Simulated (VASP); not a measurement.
# CdSe (P6_3mc) in VASP: further runs, part 2 of 2

VASP 6.6.1. The steps go on from the part before.

## 4. Single point, LDA

The input, INCAR:

```
SYSTEM = CdSe
PREC     = Accurate       ! precision mode
ENCUT    = 500            ! plane-wave cutoff, eV
EDIFF    = 1E-6           ! SCF threshold, eV
ISMEAR   = 0              ! smearing method
SIGMA    = 0.01           ! smearing width, eV
LREAL    = .False.        ! projectors in reciprocal space
LASPH    = .True.         ! aspherical terms in the spheres
NELM     = 120            ! most SCF steps
ALGO     = Normal         ! electronic algorithm
ISIF     = 2              ! what is computed and relaxed
LWAVE    = .False.        ! write WAVECAR
LCHARG   = .False.        ! write CHGCAR
GGA      = CA             ! functional
NBANDS   = 26             ! bands
GGA_COMPAT= .False.
```

The input, KPOINTS:

```
Automatic mesh
0
Gamma
  9 9 4
  0 0 0
```

The input, POSCAR:

```
CdSe
1.0
    4.2270817679      0.0000000000      0.0000000000
   -2.1135408839      3.6607601949      0.0000000000
    0.0000000000      0.0000000000      7.0452034395
Cd Se
2 2
Direct
    0.3333333333      0.6666666667      0.0024338926
    0.6666666667      0.3333333333      0.5024338926
    0.3333333333      0.6666666667      0.3735661074
    0.6666666667      0.3333333333      0.8735661074
```

Potentials or basis: VASP PAW LDA potentials, release 64 (Cd, Se).

Command:

```bash
$ cat potpaw_LDA.64/Cd/POTCAR potpaw_LDA.64/Se/POTCAR > POTCAR
$ mpirun -np 1 vasp_std > vasp.out
```

OUTCAR:

```text
SYSTEM = CdSe
   PREC = Accurate
   ENCUT = 500
   EDIFF = 1E-6
   ISMEAR = 0
   LREAL = .False.
   LASPH = .True.
   NELM = 120
   ISIF = 2
   GGA = CA

 ion  position               nearest neighbor table
   1  0.333  0.667  0.002-   4 2.60   4 2.60   4 2.60   3 2.61
   2  0.667  0.333  0.502-   3 2.60   3 2.60   3 2.60   4 2.61
   3  0.333  0.667  0.374-   2 2.60   2 2.60   2 2.60   1 2.61
   4  0.667  0.333  0.874-   1 2.60   1 2.60   1 2.60   2 2.61

  LATTYP: Found a hexagonal cell.
 ALAT       =     4.2270817679
 C/A-ratio  =     1.6666825546

  Lattice vectors:

 A1 = (   4.2270817679,   0.0000000000,   0.0000000000)
 A2 = (  -2.1135408839,   3.6607601949,   0.0000000000)
 A3 = (   0.0000000000,   0.0000000000,   7.0452034395)

Analysis of symmetry for initial positions (statically):
=====================================================================
 Subroutine PRICEL returns:
 Original cell was already a primitive cell.

 Routine SETGRP: Setting up the symmetry group for a
 hexagonal supercell.

 Subroutine GETGRP returns: Found 12 space group operations
 (whereof  6 operations were pure point group operations)
 out of a pool of 24 trial point group operations.

The static configuration has the point symmetry C_3v.
 The point group associated with its full space group is C_6v.

Analysis of symmetry for dynamics (positions and initial velocities):
=====================================================================
 Subroutine PRICEL returns:
 Original cell was already a primitive cell.

 Routine SETGRP: Setting up the symmetry group for a
 hexagonal supercell.

 Subroutine GETGRP returns: Found 12 space group operations
 (whereof  6 operations were pure point group operations)
 out of a pool of 24 trial point group operations.

The dynamic configuration has the point symmetry C_3v.
[... 116 lines left out ...]
   NUPDOWN=      -1.0000    fix difference up-down
   EMIN   =  10.00;   EMAX   =-10.00  energy-range for DOS
   EFERMI =   0.00;   METHOD = LEGACY
   ISMEAR =     0;   SIGMA  =   0.01  broadening in eV -4-tet -1-fermi 0-gaus
   EFERMI_NEDOS =   21; number of points for ismear=-14 and -15
   IALGO  =     38    algorithm
   IMIX   =      4    mixing-type and parameters
     AMIX     =   0.40;   BMIX     =  1.00
     AMIX_MAG =   1.60;   BMIX_MAG =  1.00
  volume/ion in A,a.u.               =      27.25       183.93
  Fermi-wavevector in a.u.,A,eV,Ry     =   1.131550  2.138320 17.420981  1.280406
  Thomas-Fermi vector in A             =   2.268249
   LORBIT       =      0    0 simple, 1 ext, 2 COOP (PROOUT), +10 PAW based schemes
   GGA     = CA    functional components
   LHFCALC =     F    Hartree Fock is set to
   AEXX    =    0.0000 exact exchange contribution
   IVDW    =     0    specifies the selected vdW correction
   LEPSILON=     F    determine dielectric tensor
   LRPA    =     F    only Hartree local field effects (RPA)
 non-spin polarized calculation
 Gauss-broadening in eV      SIGMA  =   0.01
  energy-cutoff  :      500.00
  volume of cell :      109.02
 maximum number of plane-waves:      2804
 NGX is ok and might be reduce to    32

 number of electron      36.0000004 magnetization

 Free energy of the ion-electron system (eV)
  ---------------------------------------------------
  ext. energy  EPLUGINS =         0.00000000
  ---------------------------------------------------
  free energy    TOTEN  =       -13.51532171 eV

  energy without entropy =      -13.51532171  energy(sigma->0) =      -13.51532171

 E-fermi :   1.2207     XC(G=0):  -9.4266

 val. band max:        1.1114188028   @ k =   0.0000   0.0000   0.0000
 cond. band min:       1.5527602973   @ k =   0.0000   0.0000   0.0000
 fundamental gap:      0.4413414944
 Fermi energy:         1.2206872883

 k-point     1 :       0.0000    0.0000    0.0000
  band No.  band energies     occupation
      1     -11.7562      2.00000
      2     -11.3546      2.00000
      3      -6.9920      2.00000
      4      -6.9711      2.00000
      5      -6.9711      2.00000
      6      -6.8961      2.00000
[... 685 lines left out ...]
     25       9.7168      0.00000
     26       9.7352      0.00000

 [... further k-points ...]
[... 5 lines left out ...]
  --------------------------------------------------------------------------------------
  -------------------------------------------------------------------------------------
  Total        0.3269717      0.3269717     -0.3375243      0.0000000     -0.0000000      0.0000000
  in kB        4.8052427      4.8052427     -4.9603250      0.0000000     -0.0000000      0.0000000
  external PRESSURE =       1.5500535 kB  Pullay stress =       0.0000000 kB

 VOLUME and BASIS-vectors are now :
 -----------------------------------------------------------------------------
  energy-cutoff  :      500.00
  volume of cell :      109.02
      direct lattice vectors                 reciprocal lattice vectors
     4.227081768  0.000000000  0.000000000     0.236569826  0.136583653  0.000000000
    -2.113540884  3.660760195  0.000000000     0.000000000  0.273167306  0.000000000
     0.000000000  0.000000000  7.045203439     0.000000000  0.000000000  0.141940543

 POSITION                                       TOTAL-FORCE (eV/Angst)
 -----------------------------------------------------------------------------------
     -0.00000      2.44051      0.01715         0.000000     -0.000000      0.004358
      2.11354      1.22025      3.53975        -0.000000      0.000000      0.004358
     -0.00000      2.44051      2.63185        -0.000000      0.000000     -0.004358
      2.11354      1.22025      6.15445         0.000000     -0.000000     -0.004358
 -----------------------------------------------------------------------------------
    total drift:                               -0.000000      0.000000     -0.001686

  FREE ENERGIE OF THE ION-ELECTRON SYSTEM (eV)
  ---------------------------------------------------
  free  energy   TOTEN  =       -13.5153217068 eV

  energy  without entropy=      -13.5153217068  energy(sigma->0) =      -13.51532171
```

OSZICAR:

```text
N       E                     dE             d eps       ncg     rms          rms(c)
DAV:   1     0.240175287957E+03    0.24018E+03   -0.16763E+04  1872   0.121E+03
DAV:   2    -0.129728947009E+01   -0.24147E+03   -0.23341E+03  2028   0.310E+02
DAV:   3    -0.141491080955E+02   -0.12852E+02   -0.12778E+02  2274   0.720E+01
DAV:   4    -0.142593597612E+02   -0.11025E+00   -0.11016E+00  2056   0.625E+00
DAV:   5    -0.142600112233E+02   -0.65146E-03   -0.65144E-03  2182   0.458E-01    0.942E+00
DAV:   6    -0.135698586524E+02    0.69015E+00   -0.11871E+00  2418   0.115E+01    0.725E+00
DAV:   7    -0.135243110396E+02    0.45548E-01   -0.47723E-01  1972   0.366E+00    0.248E+00
DAV:   8    -0.135160497310E+02    0.82613E-02   -0.62132E-02  1954   0.251E+00    0.371E-01
DAV:   9    -0.135154083879E+02    0.64134E-03   -0.75414E-03  2014   0.102E+00    0.103E-01
DAV:  10    -0.135153097832E+02    0.98605E-04   -0.57891E-04  2060   0.282E-01    0.469E-02
DAV:  11    -0.135153240508E+02   -0.14268E-04   -0.80018E-05  1966   0.619E-02    0.141E-02
DAV:  12    -0.135153220598E+02    0.19910E-05   -0.23022E-05  2070   0.544E-02    0.839E-03
DAV:  13    -0.135153217068E+02    0.35296E-06   -0.26910E-06  1542   0.193E-02
   1 F= -.13515322E+02 E0= -.13515322E+02  d E =-.488403E-56
```

It took 2 min on 1 thread of Intel Xeon 8259CL, shared host; peak memory 0.2 GiB.

What came out:

* Free energy: -13.5153 eV
* Pressure: 0.2 GPa
* Largest force: 0.004 eV/Å
* Band gap on the k mesh: 0.44 eV

Forces in eV/Å, atoms in the order of the input:
```
Cd   0.000  0.000  0.004
Cd   0.000  0.000  0.004
Se   0.000  0.000 -0.004
Se   0.000  0.000 -0.004
```

Caveat: semilocal functionals underestimate gaps, and a narrow one can read as zero.
